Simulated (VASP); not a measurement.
Write the native input for VASP 6.6.1 that does the following.

```yaml
Task: relaxation of cell and atoms
Functional: PBE
Potentials_or_basis: VASP PAW PBE potentials, release 64 (Ga_d, Mo_sv, Ru_pv)
Cutoff: 600 eV
k_mesh: 3 × 3 × 4
Occupations: gaussian, width 0.1 eV
Spin: no spin polarisation
Dipole_correction: no
Further_INCAR_settings: ALGO = Fast; EDIFF = 1e-06; IBRION = 2; EDIFFG = -0.04; NSW = 90; ISIF = 3
```

The structure of Ga3MoRu lies in POSCAR:

```
Ga3MoRu
1.0
    6.1775528500      0.0000000000      0.0000000000
   -3.0887764200      5.3499177000      0.0000000000
    0.0000000000      0.0000000000      5.0963798200
Ga Mo Ru
6 2 2
Direct
    0.8296265200      0.1703734800      0.7500000000
    0.6592530300      0.8296265200      0.2500000000
    0.1703734800      0.3407469700      0.2500000000
    0.8296265200      0.6592530300      0.7500000000
    0.3407469700      0.1703734800      0.7500000000
    0.1703734800      0.8296265200      0.2500000000
    0.0000000000      0.0000000000      0.0000000000
    0.0000000000      0.0000000000      0.5000000000
    0.6666666700      0.3333333300      0.2500000000
    0.3333333300      0.6666666700      0.7500000000
```

The cell was generated, and may not be a known phase.

The input as run:

INCAR

```
SYSTEM = Ga3MoRu
PREC = Accurate
ENCUT = 600
EDIFF = 1E-6
ISMEAR = 0
SIGMA = 0.1
LREAL = .False.
LASPH = .True.
NELM = 100
ALGO = Fast
ISIF = 3
LWAVE = .False.
LCHARG = .False.
GGA = PE
IBRION = 2
NSW = 90
EDIFFG = -0.04
```

KPOINTS

```
regular mesh
0
Gamma
  3 3 4
  0 0 0
```

Potentials or basis: VASP PAW PBE potentials, release 64 (Ga_d, Mo_sv, Ru_pv).

Command:

```console
$ cat potpaw_PBE.64/Ga_d/POTCAR potpaw_PBE.64/Mo_sv/POTCAR potpaw_PBE.64/Ru_pv/POTCAR > POTCAR
$ mpirun -np 1 vasp_std > vasp.out
```

Results of the run:

```yaml
Relaxed_volume: 17.44 Å³/atom
Relaxed_cell: a = 6.362 Å, b = 6.362 Å, c = 4.975 Å, α = 90.00°, β = 90.00°, γ = 120.00°
Space_group_after_relaxing_to_0.1_Å: P6_3/mmc (No. 194)
Pressure_after_relaxing: 0.2 GPa
Largest_force_after_relaxing: 0.016 eV/Å
Band_gap_on_the_k_mesh: zero (bands 67 and 68 overlap by 0.93 eV)
```

Caveat: the k points lie up to 0.38 Å⁻¹ apart in the final cell, too coarse for converged energies and pressures of a metal.

Run time: 87 min on 1 thread of Intel(R) Xeon(R) 6975P-C (Granite Rapids), on a shared host, peak memory 0.45 GiB.
